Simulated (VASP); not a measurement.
# Al3GaN4 (Cmc2_1) in VASP: relaxation of cell and atoms with PBEsol

Aim: the relaxation of cell and atoms of Al3GaN4 with PBEsol.

All numbers are computed with VASP 6.6.1; they aren't measurements. Logs are shortened: lines on timing, memory, paths and dates and some standing lists are left out, and cuts for length are marked.

### 1 The cell of the first run

The structure is orthorhombic, space group Cmc2_1 (No. 36). The conventional cell has a = 6.259 Å, b = 10.835 Å, c = 5.044 Å, α = 90.00°, β = 90.00°, γ = 90.00°. Al (site symmetry 1) has 4 N at 1.89 to 1.90 Å within 2.5 Å. Within 2.5 Å of Al (site symmetry m) lie 4 N at 1.89 to 1.91 Å. Ga (site symmetry m) has 4 N at 1.94 to 1.95 Å within 2.6 Å. N (site symmetry 1) has 3 Al at 1.89 to 1.90 Å and 1 Ga at 1.95 Å within 2.5 Å. N (site symmetry m) has 4 Al at 1.90 to 1.91 Å within 2.5 Å. Within 2.5 Å of N (site symmetry m) lie 2 Al at 1.89 Å and 2 Ga at 1.94 to 1.95 Å.

### 2 Relaxation of cell and atoms, PBEsol

INCAR reads:

```
SYSTEM = Al3GaN4
PREC = Accurate
ENCUT = 600
EDIFF = 1E-7
ISMEAR = 0
SIGMA = 0.02
LREAL = .FALSE.
LASPH = .TRUE.
NELM = 120
ALGO = Normal
ISIF = 3
LWAVE = .FALSE.
LCHARG = .FALSE.
GGA = PS
IBRION = 2
NSW = 100
EDIFFG = -0.005
GGA_COMPAT = .FALSE.
NELMIN = 4
```

KPOINTS reads:

```
regular mesh
0
G
  6 4 4
  0 0 0
```

POSCAR reads:

```
Al3GaN4
1.0
    0.0000000000      0.0000000000     -5.0437841803
    3.1296172384      5.4206560652      0.0000000000
    3.1268875089     -5.4190800551      0.0000000000
Al Ga N
6 2 8
Direct
    0.0026657222      0.1685735832      0.3337921773
    0.0028947232      0.1668766102      0.8337532204
    0.0026657222      0.6652185940      0.3337921773
    0.5026657222      0.3314264168      0.6662078227
    0.5028947232      0.3331233898      0.1662467796
    0.5026657222      0.8347814060      0.6662078227
    0.0015564716      0.6656921314      0.8313842628
    0.5015564716      0.8343078686      0.1686157372
    0.6259004903      0.1740430254      0.3367338803
    0.6239859826      0.1668870211      0.8337740422
    0.6259004903      0.6626908549      0.3367338803
    0.6144303976      0.6633764452      0.8267528903
    0.1259004903      0.3259569746      0.6632661197
    0.1239859826      0.3331129789      0.1662259578
    0.1259004903      0.8373091451      0.6632661197
    0.1144303976      0.8366235548      0.1732471097
```

Potentials or basis: VASP PAW PBE potentials, release 64 (Al, Ga_d, N).

Command:

```
cat potpaw_PBE.64/Al/POTCAR potpaw_PBE.64/Ga_d/POTCAR potpaw_PBE.64/N/POTCAR > POTCAR
mpirun -np 1 vasp_std > vasp.out
```

OUTCAR:

```text
SYSTEM = Al3GaN4
   PREC = Accurate
   ENCUT = 600
   EDIFF = 1E-7
   ISMEAR = 0
   LREAL = .FALSE.
   LASPH = .TRUE.
   NELM = 120
   ISIF = 3
   GGA = PS
   IBRION = 2
   NSW = 100
   EDIFFG = -0.005
   NELMIN = 4

 ion  position               nearest neighbor table
   1  0.003  0.169  0.334-  16 1.89  13 1.89   9 1.90  14 1.90   5 3.10   4 3.10   4 3.10   5 3.10
                             8 3.10   3 3.11   8 3.11   7 3.11   2 3.12   2 3.13   3 3.15
   2  0.003  0.167  0.834-  15 1.89  13 1.89  14 1.90  10 1.91   6 3.10   4 3.10   5 3.10   5 3.10
                             6 3.10   4 3.10   3 3.12   1 3.12   7 3.13   7 3.13   1 3.13   3 3.13
   3  0.003  0.665  0.334-  16 1.89  15 1.89  11 1.90  14 1.90   5 3.10   6 3.10   6 3.10   5 3.10
                             8 3.10   1 3.11   8 3.11   7 3.11   2 3.12   2 3.13   1 3.15
   4  0.503  0.331  0.666-  12 1.89   9 1.89  13 1.90  10 1.90   2 3.10   1 3.10   1 3.10   2 3.10
                             7 3.10   6 3.11   7 3.11   8 3.11   5 3.12   5 3.13   6 3.15
   5  0.503  0.333  0.166-  11 1.89   9 1.89  10 1.90  14 1.91   3 3.10   1 3.10   2 3.10   2 3.10
                             3 3.10   1 3.10   6 3.12   4 3.12   8 3.13   8 3.13   4 3.13   6 3.13
   6  0.503  0.835  0.666-  12 1.89  11 1.89  15 1.90  10 1.90   2 3.10   3 3.10   3 3.10   2 3.10
                             7 3.10   4 3.11   7 3.11   8 3.11   5 3.12   5 3.13   4 3.15
   7  0.002  0.666  0.831-  16 1.94  13 1.95  15 1.95  12 1.95   4 3.10   6 3.10   4 3.11   6 3.11
                             3 3.11   1 3.11   2 3.13   2 3.13
   8  0.502  0.834  0.169-  12 1.94   9 1.95  11 1.95  16 1.95   1 3.10   3 3.10   1 3.11   3 3.11
                             6 3.11   4 3.11   5 3.13   5 3.13
   9  0.626  0.174  0.337-   4 1.89   5 1.89   1 1.90   8 1.95
  10  0.624  0.167  0.834-   6 1.90   4 1.90   5 1.90   2 1.91
  11  0.626  0.663  0.337-   6 1.89   5 1.89   3 1.90   8 1.95
  12  0.614  0.663  0.827-   4 1.89   6 1.89   8 1.94   7 1.95
  13  0.126  0.326  0.663-   1 1.89   2 1.89   4 1.90   7 1.95
  14  0.124  0.333  0.166-   3 1.90   1 1.90   2 1.90   5 1.91
  15  0.126  0.837  0.663-   3 1.89   2 1.89   6 1.90   7 1.95
  16  0.114  0.837  0.173-   1 1.89   3 1.89   7 1.94   8 1.95

  LATTYP: Found a base centered orthorhombic cell.
 ALAT       =     6.2592344768
 B/A-ratio  =     1.7310436492
 C/A-ratio  =     0.8058148643

  Lattice vectors:

 A1 = (  -3.1268875089,   5.4190800551,   0.0000000000)
 A2 = (   6.2565047473,   0.0015760101,   0.0000000000)
 A3 = (   0.0000000000,   0.0000000000,  -5.0437841803)

Analysis of symmetry for initial positions (statically):
=====================================================================
 Subroutine PRICEL returns:
 Original cell was already a primitive cell.

 Routine SETGRP: Setting up the symmetry group for a
 base centered orthorhombic supercell.

 Subroutine GETGRP returns: Found  4 space group operations
 (whereof  1 operations were pure point group operations)
 out of a pool of  8 trial point group operations.

The static configuration has the point symmetry C_1 .
 The point group associated with its full space group is C_2v.

Analysis of symmetry for dynamics (positions and initial velocities):
=====================================================================
 Subroutine PRICEL returns:
 Original cell was already a primitive cell.

 Routine SETGRP: Setting up the symmetry group for a
 base centered orthorhombic supercell.

 Subroutine GETGRP returns: Found  4 space group operations
 (whereof  1 operations were pure point group operations)
 out of a pool of  8 trial point group operations.

The dynamic configuration has the point symmetry C_1 .
 The point group associated with its full space group is C_2v.

 Subroutine INISYM returns: Found  4 space group operations
 (whereof  1 operations are pure point group operations),
 and found     1 'primitive' translations

----------------------------------------------------------------------------------------

                                     Primitive cell

  volume of cell :     171.0318

  direct lattice vectors                    reciprocal lattice vectors
     0.000000000  0.000000000 -5.043784180     0.000000000  0.000000000 -0.198263836
     3.129617238  5.420656065  0.000000000     0.159810423  0.092212924  0.000000000
     3.126887509 -5.419080055  0.000000000     0.159856900 -0.092293424  0.000000000

  length of vectors
     5.043784180  6.259234477  6.256504946     0.198263836  0.184506354  0.184586849

  position of ions in fractional coordinates (direct lattice)
     0.002665722  0.168573583  0.333792177
[... 47 lines left out ...]
     0.039952606  0.023053231  0.000000000     0.000000000  0.250000000 -0.000000000
     0.039964225 -0.023073356  0.000000000     0.000000000  0.000000000  0.250000000

  Length of vectors
     0.033043973  0.046126589  0.046146712

  Shift w.r.t. Gamma in fractional coordinates (k-lattice)
     0.000000000  0.000000000  0.000000000

 Subroutine IBZKPT returns following result:
 ===========================================

 Found     28 irreducible k-points:

 Following reciprocal coordinates:
            Coordinates               Weight
  0.000000  0.000000  0.000000      1.000000
  0.166667  0.000000  0.000000      2.000000
  0.333333  0.000000  0.000000      2.000000
  0.500000  0.000000  0.000000      1.000000
  0.000000  0.250000  0.000000      4.000000
  0.166667  0.250000  0.000000      8.000000
[... 16 lines left out ...]
  0.333333  0.500000  0.250000      4.000000
  0.500000  0.500000  0.250000      2.000000
 [... further k-points ...]
   k-points           NKPTS =     28   k-points in BZ     NKDIM =     28   number of bands    NBANDS=     51
   number of dos      NEDOS =    301   number of ions     NIONS =     16
   total plane-waves  NPLWV = 100000
   dimension x,y,z NGX =    40 NGY =   50 NGZ =   50
   dimension x,y,z NGXF=    80 NGYF=  100 NGZF=  100
   ions per type =               6   2   8
   NGX,Y,Z   is equivalent  to a cutoff of  13.18, 13.28, 13.29 a.u.
   NGXF,Y,Z  is equivalent  to a cutoff of  26.37, 26.56, 26.57 a.u.
 SYSTEM =  Al3GaN4
   PREC   = accura    normal or accurate (medium, high low for compatibility)
   ISTART =      0    job   : 0-new  1-cont  2-samecut
   ICHARG =      2    charge: 1-file 2-atom 10-const
   ISPIN  =      1    spin polarized calculation?
   LNONCOLLINEAR =      F non collinear calculations
   LSORBIT =      F    spin-orbit coupling
   LASPH  =      T    aspherical Exc in radial PAW
   ENCUT  =  600.0 eV  44.10 Ry    6.64 a.u.  10.07 12.50 12.50*2*pi/ulx,y,z
   NELM   =    120;   NELMIN=  4; NELMDL= -5     # of ELM steps
   EDIFF  = 0.1E-06   stopping-criterion for ELM
   LREAL  =      F    real-space projection
   EDIFFG = -.5E-02   stopping-criterion for IOM
   NSW    =    100    number of steps for IOM
   IBRION =      2    ionic relax: 0-MD 1-quasi-New 2-CG
   NFREE  =      1    steps in history (QN), initial steepest desc. (CG)
   ISIF   =      3    stress and relaxation
   ISYM   =      2    0-nonsym 1-usesym 2-fastsym
   POTIM  = 0.5000    time-step for ionic-motion
   TEBEG  =    0.0;   TEEND  =   0.0 temperature during run
   PSTRESS=    0.0 pullay stress
   NELECT =      84.0000    total number of electrons
   NUPDOWN=      -1.0000    fix difference up-down
   EMIN   =  10.00;   EMAX   =-10.00  energy-range for DOS
   EFERMI =   0.00;   METHOD = LEGACY
   ISMEAR =     0;   SIGMA  =   0.02  broadening in eV -4-tet -1-fermi 0-gaus
   EFERMI_NEDOS =   21; number of points for ismear=-14 and -15
   IALGO  =     38    algorithm
   IMIX   =      4    mixing-type and parameters
     AMIX     =   0.40;   BMIX     =  1.00
     AMIX_MAG =   1.60;   BMIX_MAG =  1.00
  volume/ion in A,a.u.               =      10.69        72.14
  Fermi-wavevector in a.u.,A,eV,Ry     =   1.291642  2.440850 22.699143  1.668340
  Thomas-Fermi vector in A             =   2.423400
   LORBIT       =      0    0 simple, 1 ext, 2 COOP (PROOUT), +10 PAW based schemes
   GGA     = PS    functional components
   LHFCALC =     F    Hartree Fock is set to
   AEXX    =    0.0000 exact exchange contribution
   IVDW    =     0    specifies the selected vdW correction
   LEPSILON=     F    determine dielectric tensor
   LRPA    =     F    only Hartree local field effects (RPA)
 conjugate gradient relaxation of ions
 non-spin polarized calculation
 Gauss-broadening in eV      SIGMA  =   0.02
  energy-cutoff  :      600.00
  volume of cell :      171.03
 maximum number of plane-waves:      5760
   NGX = 21   NGY = 25   NGZ = 25

--------------------------------------- Ionic step        1  -------------------------------------------

 number of electron      84.0000006 magnetization

 Free energy of the ion-electron system (eV)
  ---------------------------------------------------
  ext. energy  EPLUGINS =         0.00000000
  ---------------------------------------------------
  free energy    TOTEN  =      -120.16044981 eV

  energy without entropy =     -120.16044981  energy(sigma->0) =     -120.16044981

------------------------ aborting loop because EDIFF is reached ----------------------------------------

  FORCE on cell =-STRESS in cart. coord.  units (eV):
  Direction    XX          YY          ZZ          XY          YZ          ZX
  --------------------------------------------------------------------------------------
  -------------------------------------------------------------------------------------
  Total       -0.1925397     -0.2034924     -0.2705255     -0.0094854      0.0000000      0.0000000
  in kB       -1.8036566     -1.9062588     -2.5342052     -0.0888562      0.0000000      0.0000000
  external PRESSURE =      -2.0813735 kB  Pullay stress =       0.0000000 kB
[... 187 lines left out ...]
--------------------------------------- Ionic step        5  -------------------------------------------

 number of electron      84.0000005 magnetization

 Free energy of the ion-electron system (eV)
  ---------------------------------------------------
  ext. energy  EPLUGINS =         0.00000000
  ---------------------------------------------------
  free energy    TOTEN  =      -120.16059522 eV

  energy without entropy =     -120.16059522  energy(sigma->0) =     -120.16059522

 E-fermi :   5.8791     XC(G=0): -11.3257

 val. band max:        5.7780041528   @ k =   0.0000   0.0000   0.0000
 cond. band min:       9.2962112888   @ k =   0.0000   0.0000   0.0000
 fundamental gap:      3.5182071361
 Fermi energy:         5.8791221761

 k-point     1 :       0.0000    0.0000    0.0000
  band No.  band energies     occupation
      1      -9.5544      2.00000
      2      -8.3832      2.00000
      3      -8.1880      2.00000
      4      -8.1306      2.00000
      5      -7.9137      2.00000
      6      -7.7432      2.00000
[... 1285 lines left out ...]
     50      12.5774      0.00000
     51      13.6981      0.00000

 [... further k-points ...]

------------------------ aborting loop because EDIFF is reached ----------------------------------------

  FORCE on cell =-STRESS in cart. coord.  units (eV):
  Direction    XX          YY          ZZ          XY          YZ          ZX
  --------------------------------------------------------------------------------------
  -------------------------------------------------------------------------------------
  Total       -0.0302195     -0.0334936     -0.0455949     -0.0028355      0.0000000      0.0000000
  in kB       -0.2833309     -0.3140285     -0.4274871     -0.0265849      0.0000000      0.0000000
  external PRESSURE =      -0.3416155 kB  Pullay stress =       0.0000000 kB
[... 31 lines left out ...]
  FREE ENERGIE OF THE ION-ELECTRON SYSTEM (eV)
  ---------------------------------------------------
  free  energy   TOTEN  =      -120.1605952195 eV

  energy  without entropy=     -120.1605952195  energy(sigma->0) =     -120.16059522

 reached required accuracy - stopping structural energy minimisation
```

Run time: 8.9 min. Hardware: 1 thread of Intel Xeon 6975P-C (Granite Rapids), shared host; peak memory 0.47 GiB.

Results:

| Quantity | Value |
| --- | --- |
| Free energy | -120.1606 eV |
| Relaxed volume | 10.68 Å³/atom |
| Relaxed cell | a = 5.042 Å, b = 6.258 Å, c = 6.255 Å, α = 120.01°, β = 90.00°, γ = 90.00° |
| Space group after relaxing (to 0.1 Å) | Cmc2_1 (No. 36) |
| Energy gained by relaxing | 0.0 meV/atom |
| Ionic steps | 5 |
| Pressure after relaxing | 0.0 GPa |
| Band gap on the k mesh | 3.52 eV |

Forces on the atoms (eV/Å):
```
Al   0.000 -0.001  0.000
Al  -0.001  0.000 -0.001
Al   0.000  0.001  0.000
Al   0.000  0.001  0.000
Al   0.001  0.000 -0.001
Al   0.000 -0.001  0.000
Ga   0.002 -0.001 -0.001
Ga  -0.002  0.001 -0.001
N    0.000 -0.001  0.001
N    0.000  0.000  0.001
N    0.001  0.001  0.001
N    0.000  0.000 -0.001
N    0.000  0.001  0.001
N    0.000  0.000  0.001
N   -0.001 -0.001  0.001
N    0.000  0.000 -0.001
```

The path:
| step | energy change (eV) | largest force (eV/Å) | pressure (GPa) | volume (Å³) |
| --- | --- | --- | --- | --- |
| 1 | 0.0000 | 0.0120 | -0.21 | 171.03 |
| 2 | 0.0000 | 0.0048 | 0.24 | 170.69 |
| 3 | -0.0001 | 0.0063 | 0.00 | 170.84 |
| 4 | -0.0001 | 0.0061 | 0.03 | 170.83 |
| 5 | -0.0001 | 0.0025 | -0.03 | 170.88 |

Final structure:
```
CELL_PARAMETERS angstrom
0.00000 0.00000 -5.04160
3.12884 5.41931 0.00000
3.12644 -5.41792 0.00000
ATOMIC_POSITIONS crystal
Al 0.00267 0.16852 0.33376
Al 0.00295 0.16688 0.83376
Al 0.00267 0.66524 0.33376
Al 0.50267 0.33148 0.66624
Al 0.50295 0.33312 0.16624
Al 0.50267 0.83476 0.66624
Ga 0.00156 0.66573 0.83146
Ga 0.50156 0.83427 0.16854
N 0.62585 0.17396 0.33671
N 0.62393 0.16689 0.83378
N 0.62585 0.66274 0.33671
N 0.61452 0.66341 0.82682
N 0.12585 0.32604 0.66329
N 0.12393 0.33311 0.16622
N 0.12585 0.83726 0.66329
N 0.11452 0.83659 0.17318
```

Caveat: the PAW data sets were made with another functional, which shifts forces and pressure a little. A k mesh can miss the band edges.
